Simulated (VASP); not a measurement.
# Ta7Ti (Pm-3m) in VASP: single point with PBE

Aim: the single point of Ta7Ti with PBE.

All numbers are computed with VASP 6.6.1; they aren't measurements. Logs are shortened: lines on timing, memory, paths and dates and some standing lists are left out, and cuts for length are marked.

## (1) The cell of the first run

It takes space group Pm-3m (No. 221, cubic). Conventional cell: a = 5.480 Å, b = 5.480 Å, c = 5.480 Å, α = 90.00°, β = 90.00°, γ = 90.00°. Ti (site symmetry m-3m) has 6 Ta at 2.74 Å within 3.6 Å. Ta (site symmetry 4/mmm) has 6 Ta at 2.74 Å within 3.6 Å. Within 3.6 Å of Ta (site symmetry m-3m) lie 6 Ta at 2.74 Å. Within 3.6 Å of Ta (site symmetry 4/mmm) lie 2 Ti at 2.74 Å and 4 Ta at 2.74 Å.

The cell was generated, and may not be a known phase.

## (2) Single point, PBE

The input, INCAR:

```
  PREC = Accurate
  ENCUT = 500
  EDIFF = 1E-6
  ISMEAR = 0
  SIGMA = 0.2
  LREAL = F
  LASPH = T
  NELM = 120
  ALGO = Normal
  ISIF = 2
  LWAVE = F
  LCHARG = F
  GGA = PE
  NBANDS = 54
  GGA_COMPAT = F
```

The input, KPOINTS:

```
regular mesh
0
Gamma
  3 3 3
```

The input, POSCAR:

```
Ta7Ti
1.0
    5.4795410547      0.0000000000      0.0000000000
    0.0000000000      5.4795410547      0.0000000000
    0.0000000000      0.0000000000      5.4795410547
Ti Ta
1 7
Direct
    0.5000000000      0.5000000000      0.5000000000
    0.5000000000      0.0000000000      0.0000000000
    0.0000000000      0.5000000000      0.0000000000
    0.0000000000      0.0000000000      0.5000000000
    0.0000000000      0.0000000000      0.0000000000
    0.0000000000      0.5000000000      0.5000000000
    0.5000000000      0.0000000000      0.5000000000
    0.5000000000      0.5000000000      0.0000000000
```

Potentials or basis: VASP PAW PBE potentials, release 64 (Ti_sv, Ta_pv).

On the command line:

```console
cat potpaw_PBE.64/Ti_sv/POTCAR potpaw_PBE.64/Ta_pv/POTCAR > POTCAR
mpirun -np 1 vasp_std > vasp.out
```

OUTCAR:

```text
PREC = Accurate
   ENCUT = 500
   EDIFF = 1E-6
   ISMEAR = 0
   LREAL = F
   LASPH = T
   NELM = 120
   ISIF = 2
   GGA = PE

 ion  position               nearest neighbor table
   1  0.500  0.500  0.500-   6 2.74   7 2.74   8 2.74   8 2.74   7 2.74   6 2.74
   2  0.500  0.000  0.000-   5 2.74   7 2.74   8 2.74   7 2.74   8 2.74   5 2.74
   3  0.000  0.500  0.000-   5 2.74   6 2.74   8 2.74   6 2.74   5 2.74   8 2.74
   4  0.000  0.000  0.500-   5 2.74   6 2.74   7 2.74   5 2.74   6 2.74   7 2.74
   5  0.000  0.000  0.000-   2 2.74   3 2.74   4 2.74   4 2.74   3 2.74   2 2.74
   6  0.000  0.500  0.500-   1 2.74   3 2.74   4 2.74   3 2.74   4 2.74   1 2.74
   7  0.500  0.000  0.500-   1 2.74   2 2.74   4 2.74   2 2.74   1 2.74   4 2.74
   8  0.500  0.500  0.000-   1 2.74   2 2.74   3 2.74   1 2.74   2 2.74   3 2.74

  LATTYP: Found a simple cubic cell.
 ALAT       =     5.4795410547

  Lattice vectors:

 A1 = (   5.4795410547,   0.0000000000,   0.0000000000)
 A2 = (   0.0000000000,   5.4795410547,   0.0000000000)
 A3 = (   0.0000000000,   0.0000000000,   5.4795410547)

Analysis of symmetry for initial positions (statically):
=====================================================================
 Subroutine PRICEL returns:
 Original cell was already a primitive cell.

 Routine SETGRP: Setting up the symmetry group for a
 simple cubic supercell.

 Subroutine GETGRP returns: Found 48 space group operations
 (whereof 48 operations were pure point group operations)
 out of a pool of 48 trial point group operations.

The static configuration has the point symmetry O_h .

Analysis of symmetry for dynamics (positions and initial velocities):
=====================================================================
 Subroutine PRICEL returns:
 Original cell was already a primitive cell.

 Routine SETGRP: Setting up the symmetry group for a
 simple cubic supercell.

 Subroutine GETGRP returns: Found 48 space group operations
 (whereof 48 operations were pure point group operations)
 out of a pool of 48 trial point group operations.

The dynamic configuration has the point symmetry O_h .

 Subroutine INISYM returns: Found 48 space group operations
 (whereof 48 operations are pure point group operations),
 and found     1 'primitive' translations

----------------------------------------------------------------------------------------

                                     Primitive cell

  volume of cell :     164.5252

  direct lattice vectors                    reciprocal lattice vectors
     5.479541055  0.000000000  0.000000000     0.182497036  0.000000000  0.000000000
     0.000000000  5.479541055  0.000000000     0.000000000  0.182497036  0.000000000
     0.000000000  0.000000000  5.479541055     0.000000000  0.000000000  0.182497036

  length of vectors
     5.479541055  5.479541055  5.479541055     0.182497036  0.182497036  0.182497036

  position of ions in fractional coordinates (direct lattice)
     0.500000000  0.500000000  0.500000000
     0.500000000  0.000000000  0.000000000
     0.000000000  0.500000000  0.000000000
     0.000000000  0.000000000  0.500000000
     0.000000000  0.000000000  0.000000000
     0.000000000  0.500000000  0.500000000
     0.500000000  0.000000000  0.500000000
     0.500000000  0.500000000  0.000000000

  ion indices of the primitive-cell ions
   primitive index   ion index
                 1           1
                 2           2
                 3           3
                 4           4
                 5           5
                 6           6
                 7           7
                 8           8

----------------------------------------------------------------------------------------

 KPOINTS: regular mesh

Automatic generation of k-mesh.
 Grid dimensions read from file:
 generate k-points for:    3    3    3

 Generating k-lattice:

  Cartesian coordinates                     Fractional coordinates (reciprocal lattice)
     0.060832345  0.000000000  0.000000000     0.333333333  0.000000000  0.000000000
     0.000000000  0.060832345  0.000000000     0.000000000  0.333333333  0.000000000
     0.000000000  0.000000000  0.060832345     0.000000000  0.000000000  0.333333333

  Length of vectors
     0.060832345  0.060832345  0.060832345

  Shift w.r.t. Gamma in fractional coordinates (k-lattice)
     0.000000000  0.000000000  0.000000000

 Subroutine IBZKPT returns following result:
 ===========================================

 Found      4 irreducible k-points:

 Following reciprocal coordinates:
            Coordinates               Weight
  0.000000  0.000000  0.000000      1.000000
  0.333333  0.000000  0.000000      6.000000
  0.333333  0.333333  0.000000     12.000000
  0.333333  0.333333  0.333333      8.000000
   k-points           NKPTS =      4   k-points in BZ     NKDIM =      4   number of bands    NBANDS=     54
   number of dos      NEDOS =    301   number of ions     NIONS =      8
   total plane-waves  NPLWV =  64000
   dimension x,y,z NGX =    40 NGY =   40 NGZ =   40
   dimension x,y,z NGXF=    80 NGYF=   80 NGZF=   80
   ions per type =               1   7
   NGX,Y,Z   is equivalent  to a cutoff of  12.14, 12.14, 12.14 a.u.
   NGXF,Y,Z  is equivalent  to a cutoff of  24.27, 24.27, 24.27 a.u.
 SYSTEM =  unknown system
   PREC   = accura    normal or accurate (medium, high low for compatibility)
   ISTART =      0    job   : 0-new  1-cont  2-samecut
   ICHARG =      2    charge: 1-file 2-atom 10-const
   ISPIN  =      1    spin polarized calculation?
   LNONCOLLINEAR =      F non collinear calculations
   LSORBIT =      F    spin-orbit coupling
   LASPH  =      T    aspherical Exc in radial PAW
   ENCUT  =  500.0 eV  36.75 Ry    6.06 a.u.   9.99  9.99  9.99*2*pi/ulx,y,z
   NELM   =    120;   NELMIN=  2; NELMDL= -5     # of ELM steps
   EDIFF  = 0.1E-05   stopping-criterion for ELM
   LREAL  =      F    real-space projection
   EDIFFG = 0.1E-04   stopping-criterion for IOM
   NSW    =      0    number of steps for IOM
   IBRION =     -1    ionic relax: 0-MD 1-quasi-New 2-CG
   NFREE  =      0    steps in history (QN), initial steepest desc. (CG)
   ISIF   =      2    stress and relaxation
   ISYM   =      2    0-nonsym 1-usesym 2-fastsym
   POTIM  = 0.5000    time-step for ionic-motion
   TEBEG  =    0.0;   TEEND  =   0.0 temperature during run
   PSTRESS=    0.0 pullay stress
   NELECT =      89.0000    total number of electrons
   NUPDOWN=      -1.0000    fix difference up-down
   EMIN   =  10.00;   EMAX   =-10.00  energy-range for DOS
   EFERMI =   0.00;   METHOD = LEGACY
   ISMEAR =     0;   SIGMA  =   0.20  broadening in eV -4-tet -1-fermi 0-gaus
   EFERMI_NEDOS =   21; number of points for ismear=-14 and -15
   IALGO  =     38    algorithm
   IMIX   =      4    mixing-type and parameters
     AMIX     =   0.40;   BMIX     =  1.00
     AMIX_MAG =   1.60;   BMIX_MAG =  1.00
  volume/ion in A,a.u.               =      20.57       138.78
  Fermi-wavevector in a.u.,A,eV,Ry     =   1.333912  2.520729 24.209150  1.779322
  Thomas-Fermi vector in A             =   2.462734
   LORBIT       =      0    0 simple, 1 ext, 2 COOP (PROOUT), +10 PAW based schemes
   GGA     = PE    functional components
   LHFCALC =     F    Hartree Fock is set to
   AEXX    =    0.0000 exact exchange contribution
   IVDW    =     0    specifies the selected vdW correction
   LEPSILON=     F    determine dielectric tensor
   LRPA    =     F    only Hartree local field effects (RPA)
 non-spin polarized calculation
 Gauss-broadening in eV      SIGMA  =   0.20
  energy-cutoff  :      500.00
  volume of cell :      164.53
 maximum number of plane-waves:      4197
 NGX is ok and might be reduce to    40

 number of electron      89.0000067 magnetization

 Free energy of the ion-electron system (eV)
  ---------------------------------------------------
  ext. energy  EPLUGINS =         0.00000000
  ---------------------------------------------------
  free energy    TOTEN  =       -81.84965279 eV

  energy without entropy =      -81.56666910  energy(sigma->0) =      -81.70816095

 E-fermi :   4.6148     XC(G=0): -11.6797

 val. band max:        4.6074112838   @ k =   0.3333   0.3333   0.3333
 cond. band min:       4.6615481235   @ k =   0.0000   0.0000   0.0000
 fundamental gap:      0.0541368397
 Fermi energy:         4.6148349160

 k-point     1 :       0.0000    0.0000    0.0000
  band No.  band energies     occupation
      1     -51.7484      2.00000
      2     -29.7901      2.00000
      3     -29.7901      2.00000
      4     -29.7901      2.00000
      5     -29.6552      2.00000
      6     -29.6552      2.00000
[... 46 lines left out ...]
     53       7.6699      0.00000
     54       7.6699      0.00000

 k-point     2 :       0.3333    0.0000    0.0000
  band No.  band energies     occupation
      1     -51.7486      2.00000
      2     -29.7617      2.00000
      3     -29.7617      2.00000
      4     -29.6630      2.00000
      5     -29.6630      2.00000
      6     -29.5882      2.00000
[... 46 lines left out ...]
     53       7.5515      0.00000
     54       7.5560      0.00000

 k-point     3 :       0.3333    0.3333    0.0000
  band No.  band energies     occupation
      1     -51.7489      2.00000
      2     -29.7288      2.00000
      3     -29.6586      2.00000
      4     -29.6184      2.00000
      5     -29.4921      2.00000
      6     -29.4871      2.00000
[... 46 lines left out ...]
     53       7.1125      0.00000
     54       7.2113      0.00000

 k-point     4 :       0.3333    0.3333    0.3333
  band No.  band energies     occupation
      1     -51.7492      2.00000
      2     -29.4606      2.00000
      3     -29.4585      2.00000
      4     -29.4585      2.00000
      5     -29.3987      2.00000
      6     -29.3987      2.00000
[... 46 lines left out ...]
     53       6.4418      0.00000
     54       6.4442      0.00000

------------------------ aborting loop because EDIFF is reached ----------------------------------------

  FORCE on cell =-STRESS in cart. coord.  units (eV):
  Direction    XX          YY          ZZ          XY          YZ          ZX
  --------------------------------------------------------------------------------------
  -------------------------------------------------------------------------------------
  Total        0.1493895      0.1493895      0.1493895      0.0000000     -0.0000000     -0.0000000
  in kB        1.4547827      1.4547827      1.4547827      0.0000000     -0.0000000     -0.0000000
  external PRESSURE =       1.4547827 kB  Pullay stress =       0.0000000 kB

 VOLUME and BASIS-vectors are now :
 -----------------------------------------------------------------------------
  energy-cutoff  :      500.00
  volume of cell :      164.53
      direct lattice vectors                 reciprocal lattice vectors
     5.479541055  0.000000000  0.000000000     0.182497036  0.000000000  0.000000000
     0.000000000  5.479541055  0.000000000     0.000000000  0.182497036  0.000000000
     0.000000000  0.000000000  5.479541055     0.000000000  0.000000000  0.182497036

 POSITION                                       TOTAL-FORCE (eV/Angst)
 -----------------------------------------------------------------------------------
      2.73977      2.73977      2.73977         0.000000      0.000000      0.000000
      2.73977      0.00000      0.00000         0.000000      0.000000      0.000000
      0.00000      2.73977      0.00000         0.000000      0.000000      0.000000
      0.00000      0.00000      2.73977         0.000000      0.000000      0.000000
      0.00000      0.00000      0.00000         0.000000      0.000000      0.000000
      0.00000      2.73977      2.73977         0.000000      0.000000      0.000000
      2.73977      0.00000      2.73977         0.000000      0.000000      0.000000
      2.73977      2.73977      0.00000         0.000000      0.000000      0.000000
 -----------------------------------------------------------------------------------
    total drift:                                0.000000      0.000000     -0.000000

  FREE ENERGIE OF THE ION-ELECTRON SYSTEM (eV)
  ---------------------------------------------------
  free  energy   TOTEN  =       -81.8496527900 eV

  energy  without entropy=      -81.5666691018  energy(sigma->0) =      -81.70816095
```

Run time: 62 s. Hardware: 1 thread of Intel Xeon 8481C, shared host; peak memory 0.25 GiB.

What came out:

| Property | Result |
| --- | --- |
| Free energy | -81.8497 eV |
| Pressure | 0.1 GPa |
| Band gap on the k mesh | zero (an odd number of electrons rules out a gap without spin polarisation) |

Caveat: the k points lie up to 0.38 Å⁻¹ apart, too coarse for converged energies and pressures of a metal; spin-orbit coupling is left out, which moves the levels of the heavy elements.

The gap in the log of VASP goes by the Fermi energy; the results here count the filled bands.